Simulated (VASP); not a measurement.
# MgS (Fm-3m) in VASP: settings compared

Aim: see how the results for MgS move with the level of theory and the settings. Levels: PBE, PBEsol. Tasks: single point.

Program: VASP 6.6.1. These are calculated values, not measurements. Logs are shortened: lines on timing, memory, paths and dates and some standing lists are left out, and cuts for length are marked.

## (1) The cell of the first run

The structure is cubic, space group Fm-3m (No. 225). Conventional cell: a = 5.203 Å, b = 5.203 Å, c = 5.203 Å, α = 90.00°, β = 90.00°, γ = 90.00°. Mg (site symmetry m-3m) has 6 S at 2.60 Å within 3.4 Å. Within 3.4 Å of S (site symmetry m-3m) lie 6 Mg at 2.60 Å.

## (2) Single point, PBE

File INCAR:

```
PREC = Accurate
ENCUT = 600
EDIFF = 1E-6
ISMEAR = 0
SIGMA = 0.01
LREAL = False
LASPH = True
NELM = 120
ALGO = Normal
ISIF = 2
LWAVE = False
LCHARG = False
GGA = PE
NBANDS = 11
GGA_COMPAT = False
```

File KPOINTS:

```
Automatic mesh
0
Gamma
  6 6 6
```

File POSCAR:

```
MgS
1.0
    0.0000000000      2.6015179370      2.6015179370
    2.6015179370      0.0000000000      2.6015179370
    2.6015179370      2.6015179370      0.0000000000
Mg S
1 1
Direct
    0.0000000000      0.0000000000      0.0000000000
    0.5000000000      0.5000000000      0.5000000000
```

Potentials or basis: VASP PAW PBE potentials, release 64 (Mg, S).

Started as:

```
$ cat potpaw_PBE.64/Mg/POTCAR potpaw_PBE.64/S/POTCAR > POTCAR
$ mpirun -np 1 vasp_std > vasp.out
```

OUTCAR:

```text
PREC = Accurate
   ENCUT = 600
   EDIFF = 1E-6
   ISMEAR = 0
   LREAL = False
   LASPH = True
   NELM = 120
   ISIF = 2
   GGA = PE

 ion  position               nearest neighbor table
   1  0.000  0.000  0.000-   2 2.60   2 2.60   2 2.60   2 2.60   2 2.60   2 2.60
   2  0.500  0.500  0.500-   1 2.60   1 2.60   1 2.60   1 2.60   1 2.60   1 2.60

  LATTYP: Found a face centered cubic cell.
 ALAT       =     5.2030358740

  Lattice vectors:

 A1 = (   0.0000000000,   2.6015179370,   2.6015179370)
 A2 = (   2.6015179370,   0.0000000000,   2.6015179370)
 A3 = (   2.6015179370,   2.6015179370,   0.0000000000)

Analysis of symmetry for initial positions (statically):
=====================================================================
 Subroutine PRICEL returns:
 Original cell was already a primitive cell.

 Routine SETGRP: Setting up the symmetry group for a
 face centered cubic supercell.

 Subroutine GETGRP returns: Found 48 space group operations
 (whereof 48 operations were pure point group operations)
 out of a pool of 48 trial point group operations.

The static configuration has the point symmetry O_h .

Analysis of symmetry for dynamics (positions and initial velocities):
=====================================================================
 Subroutine PRICEL returns:
 Original cell was already a primitive cell.

 Routine SETGRP: Setting up the symmetry group for a
 face centered cubic supercell.

 Subroutine GETGRP returns: Found 48 space group operations
 (whereof 48 operations were pure point group operations)
 out of a pool of 48 trial point group operations.

The dynamic configuration has the point symmetry O_h .

 Subroutine INISYM returns: Found 48 space group operations
 (whereof 48 operations are pure point group operations),
 and found     1 'primitive' translations

----------------------------------------------------------------------------------------

                                     Primitive cell

  volume of cell :      35.2136

  direct lattice vectors                    reciprocal lattice vectors
     0.000000000  2.601517937  2.601517937    -0.192195484  0.192195484  0.192195484
     2.601517937  0.000000000  2.601517937     0.192195484 -0.192195484  0.192195484
     2.601517937  2.601517937  0.000000000     0.192195484  0.192195484 -0.192195484

  length of vectors
     3.679101949  3.679101949  3.679101949     0.332892344  0.332892344  0.332892344

  position of ions in fractional coordinates (direct lattice)
     0.000000000  0.000000000  0.000000000
     0.500000000  0.500000000  0.500000000

  ion indices of the primitive-cell ions
   primitive index   ion index
                 1           1
                 2           2

----------------------------------------------------------------------------------------

 KPOINTS: Automatic mesh

Automatic generation of k-mesh.
 Grid dimensions read from file:
 generate k-points for:    6    6    6

 Generating k-lattice:

  Cartesian coordinates                     Fractional coordinates (reciprocal lattice)
    -0.032032581  0.032032581  0.032032581     0.166666667  0.000000000  0.000000000
     0.032032581 -0.032032581  0.032032581     0.000000000  0.166666667  0.000000000
     0.032032581  0.032032581 -0.032032581     0.000000000  0.000000000  0.166666667

  Length of vectors
     0.055482057  0.055482057  0.055482057

  Shift w.r.t. Gamma in fractional coordinates (k-lattice)
     0.000000000  0.000000000  0.000000000

 Subroutine IBZKPT returns following result:
 ===========================================

 Found     16 irreducible k-points:

 Following reciprocal coordinates:
            Coordinates               Weight
  0.000000  0.000000  0.000000      1.000000
  0.166667  0.000000  0.000000      8.000000
  0.333333  0.000000  0.000000      8.000000
  0.500000  0.000000  0.000000      4.000000
  0.166667  0.166667  0.000000      6.000000
  0.333333  0.166667  0.000000     24.000000
[... 8 lines left out ...]
 -0.333333  0.333333  0.166667     24.000000
 -0.333333  0.500000  0.166667     12.000000
   k-points           NKPTS =     16   k-points in BZ     NKDIM =     16   number of bands    NBANDS=     11
   number of dos      NEDOS =    301   number of ions     NIONS =      2
   total plane-waves  NPLWV =  27000
   dimension x,y,z NGX =    30 NGY =   30 NGZ =   30
   dimension x,y,z NGXF=    60 NGYF=   60 NGZF=   60
   ions per type =               1   1
   NGX,Y,Z   is equivalent  to a cutoff of  13.56, 13.56, 13.56 a.u.
   NGXF,Y,Z  is equivalent  to a cutoff of  27.11, 27.11, 27.11 a.u.
 SYSTEM =  unknown system
   PREC   = accura    normal or accurate (medium, high low for compatibility)
   ISTART =      0    job   : 0-new  1-cont  2-samecut
   ICHARG =      2    charge: 1-file 2-atom 10-const
   ISPIN  =      1    spin polarized calculation?
   LNONCOLLINEAR =      F non collinear calculations
   LSORBIT =      F    spin-orbit coupling
   LASPH  =      T    aspherical Exc in radial PAW
   ENCUT  =  600.0 eV  44.10 Ry    6.64 a.u.   7.35  7.35  7.35*2*pi/ulx,y,z
   NELM   =    120;   NELMIN=  2; NELMDL= -5     # of ELM steps
   EDIFF  = 0.1E-05   stopping-criterion for ELM
   LREAL  =      F    real-space projection
   EDIFFG = 0.1E-04   stopping-criterion for IOM
   NSW    =      0    number of steps for IOM
   IBRION =     -1    ionic relax: 0-MD 1-quasi-New 2-CG
   NFREE  =      0    steps in history (QN), initial steepest desc. (CG)
   ISIF   =      2    stress and relaxation
   ISYM   =      2    0-nonsym 1-usesym 2-fastsym
   POTIM  = 0.5000    time-step for ionic-motion
   TEBEG  =    0.0;   TEEND  =   0.0 temperature during run
   PSTRESS=    0.0 pullay stress
   NELECT =       8.0000    total number of electrons
   NUPDOWN=      -1.0000    fix difference up-down
   EMIN   =  10.00;   EMAX   =-10.00  energy-range for DOS
   EFERMI =   0.00;   METHOD = LEGACY
   ISMEAR =     0;   SIGMA  =   0.01  broadening in eV -4-tet -1-fermi 0-gaus
   EFERMI_NEDOS =   21; number of points for ismear=-14 and -15
   IALGO  =     38    algorithm
   IMIX   =      4    mixing-type and parameters
     AMIX     =   0.40;   BMIX     =  1.00
     AMIX_MAG =   1.60;   BMIX_MAG =  1.00
  volume/ion in A,a.u.               =      17.61       118.82
  Fermi-wavevector in a.u.,A,eV,Ry     =   0.998929  1.887702 13.576701  0.997859
  Thomas-Fermi vector in A             =   2.131185
   LORBIT       =      0    0 simple, 1 ext, 2 COOP (PROOUT), +10 PAW based schemes
   GGA     = PE    functional components
   LHFCALC =     F    Hartree Fock is set to
   AEXX    =    0.0000 exact exchange contribution
   IVDW    =     0    specifies the selected vdW correction
   LEPSILON=     F    determine dielectric tensor
   LRPA    =     F    only Hartree local field effects (RPA)
 non-spin polarized calculation
 Gauss-broadening in eV      SIGMA  =   0.01
  energy-cutoff  :      600.00
  volume of cell :       35.21
 maximum number of plane-waves:      1211
 NGX is ok and might be reduce to    30
   NGX = 15   NGY = 15   NGZ = 15

 number of electron       7.9999999 magnetization

 Free energy of the ion-electron system (eV)
  ---------------------------------------------------
  ext. energy  EPLUGINS =         0.00000000
  ---------------------------------------------------
  free energy    TOTEN  =        -8.49955012 eV

  energy without entropy =       -8.49955012  energy(sigma->0) =       -8.49955012

 E-fermi :   3.8028     XC(G=0):  -9.6882

 val. band max:        3.7286835011   @ k =   0.0000   0.0000   0.0000
 cond. band min:       6.5024220890   @ k =   0.5000   0.5000   0.0000
 fundamental gap:      2.7737385880
 Fermi energy:         3.8028013510

 k-point     1 :       0.0000    0.0000    0.0000
  band No.  band energies     occupation
      1      -8.9389      2.00000
      2       3.7287      2.00000
      3       3.7287      2.00000
      4       3.7287      2.00000
      5       7.4393      0.00000
      6      11.6816      0.00000
      7      11.6816      0.00000
      8      11.6816      0.00000
      9      14.0768      0.00000
     10      14.0768      0.00000
     11      16.2661      0.00000

 k-point     2 :       0.1667    0.0000    0.0000
  band No.  band energies     occupation
      1      -8.6752      2.00000
      2       2.1002      2.00000
      3       3.5600      2.00000
      4       3.5600      2.00000
      5       8.5376      0.00000
      6      11.3855      0.00000
      7      11.9426      0.00000
      8      11.9426      0.00000
      9      13.3765      0.00000
     10      13.3765      0.00000
     11      16.1620      0.00000

 k-point     3 :       0.3333    0.0000    0.0000
  band No.  band energies     occupation
      1      -8.0389      2.00000
      2      -0.1118      2.00000
      3       3.2679      2.00000
      4       3.2679      2.00000
      5       8.5115      0.00000
      6      11.0666      0.00000
      7      11.0666      0.00000
      8      13.0746      0.00000
      9      15.2419      0.00000
     10      15.2419      0.00000
     11      15.2863      0.00000

 k-point     4 :       0.5000    0.0000    0.0000
  band No.  band energies     occupation
      1      -7.6328      2.00000
      2      -1.1016      2.00000
      3       3.1393      2.00000
      4       3.1393      2.00000
      5       8.2761      0.00000
      6      10.6347      0.00000
      7      10.6347      0.00000
      8      13.8430      0.00000
      9      15.8831      0.00000
     10      18.1152      0.00000
     11      18.1152      0.00000
[... 127 lines left out ...]
 k-point    14 :       0.5000    0.3333    0.1667
  band No.  band energies     occupation
      1      -7.6057      2.00000
      2       0.0429      2.00000
      3       1.5377      2.00000
      4       2.4965      2.00000
      5       9.0137      0.00000
      6      10.3509      0.00000
      7      11.0457      0.00000
      8      13.5654      0.00000
      9      15.2800      0.00000
     10      18.5646      0.00000
     11      19.0450      0.00000

 k-point    15 :      -0.3333    0.3333    0.1667
  band No.  band energies     occupation
      1      -7.3303      2.00000
      2      -0.1946      2.00000
      3       1.0166      2.00000
      4       2.1435      2.00000
      5       9.0524      0.00000
      6      10.4476      0.00000
      7      12.4160      0.00000
      8      12.6531      0.00000
      9      15.9632      0.00000
     10      17.6278      0.00000
     11      19.4370      0.00000

 k-point    16 :      -0.3333    0.5000    0.1667
  band No.  band energies     occupation
      1      -7.2280      2.00000
      2      -0.0222      2.00000
      3       1.1492      2.00000
      4       1.5155      2.00000
      5       8.1363      0.00000
      6       9.9513      0.00000
      7      12.8871      0.00000
      8      13.5304      0.00000
      9      17.5322      0.00000
     10      18.7677      0.00000
     11      19.1953      0.00000

------------------------ aborting loop because EDIFF is reached ----------------------------------------

  FORCE on cell =-STRESS in cart. coord.  units (eV):
  Direction    XX          YY          ZZ          XY          YZ          ZX
  --------------------------------------------------------------------------------------
  -------------------------------------------------------------------------------------
  Total        0.2024196      0.2024196      0.2024196      0.0000000     -0.0000000      0.0000000
  in kB        9.2098519      9.2098519      9.2098519      0.0000000     -0.0000000      0.0000000
  external PRESSURE =       9.2098519 kB  Pullay stress =       0.0000000 kB

 VOLUME and BASIS-vectors are now :
 -----------------------------------------------------------------------------
  energy-cutoff  :      600.00
  volume of cell :       35.21
      direct lattice vectors                 reciprocal lattice vectors
     0.000000000  2.601517937  2.601517937    -0.192195484  0.192195484  0.192195484
     2.601517937  0.000000000  2.601517937     0.192195484 -0.192195484  0.192195484
     2.601517937  2.601517937  0.000000000     0.192195484  0.192195484 -0.192195484

 POSITION                                       TOTAL-FORCE (eV/Angst)
 -----------------------------------------------------------------------------------
      0.00000      0.00000      0.00000         0.000000      0.000000     -0.000000
      2.60152      2.60152      2.60152        -0.000000     -0.000000      0.000000
 -----------------------------------------------------------------------------------
    total drift:                               -0.000000     -0.000000      0.000000

  FREE ENERGIE OF THE ION-ELECTRON SYSTEM (eV)
  ---------------------------------------------------
  free  energy   TOTEN  =        -8.4995501247 eV

  energy  without entropy=       -8.4995501247  energy(sigma->0) =       -8.49955012
```

It took 18 s on 1 thread of Intel Xeon 8259CL, shared host; peak memory 0.16 GiB.

What came out:

```yaml
Free_energy: -8.4996 eV
Pressure: 0.9 GPa
Band_gap_on_the_k_mesh: 2.77 eV, indirect (least direct gap 3.71 eV)
```

## (3) Single point, PBEsol

File INCAR:

```
  PREC = Accurate
  ENCUT = 600
  EDIFF = 1E-6
  ISMEAR = 0
  SIGMA = 0.01
  LREAL = False
  LASPH = True
  NELM = 120
  ALGO = Normal
  ISIF = 2
  LWAVE = False
  LCHARG = False
  GGA = PS
  NBANDS = 11
  GGA_COMPAT = False
```

KPOINTS is that of step 2.

POSCAR is that of step 2.

Potentials or basis: VASP PAW PBE potentials, release 64 (Mg, S).

Started as:

```
$ cat potpaw_PBE.64/Mg/POTCAR potpaw_PBE.64/S/POTCAR > POTCAR
$ mpirun -np 1 vasp_std > vasp.out
```

Wall time 16 s (1 thread of Intel Xeon 8259CL, shared host); peak memory 0.17 GiB.

Results (log left out):

| Quantity | Value |
| --- | --- |
| Free energy | -9.0709 eV |
| Pressure | -1.1 GPa |
| Band gap on the k mesh | 2.70 eV, indirect (least direct gap 3.59 eV) |

Levels at points of the mesh, in eV from the valence-band top:
```
           k point  band 1  band 2  band 3  band 4  band 5  band 6  band 7  band 8  band 9
(0.00, 0.00, 0.00)  -12.68    0.00    0.00    0.00    3.59    7.85    7.85    7.85   10.31
(0.50, 0.00, 0.00)  -11.36   -4.90   -0.60   -0.60    4.40    6.82    6.82   10.07   11.97
(0.50, 0.50, 0.00)  -10.98   -4.26   -1.71   -1.71    2.70    4.24   11.87   12.82   13.26
```

Caveat: the PAW data sets were made with another functional, which shifts forces and pressure a little. As with any semilocal functional, this PBEsol gap is likely too small.
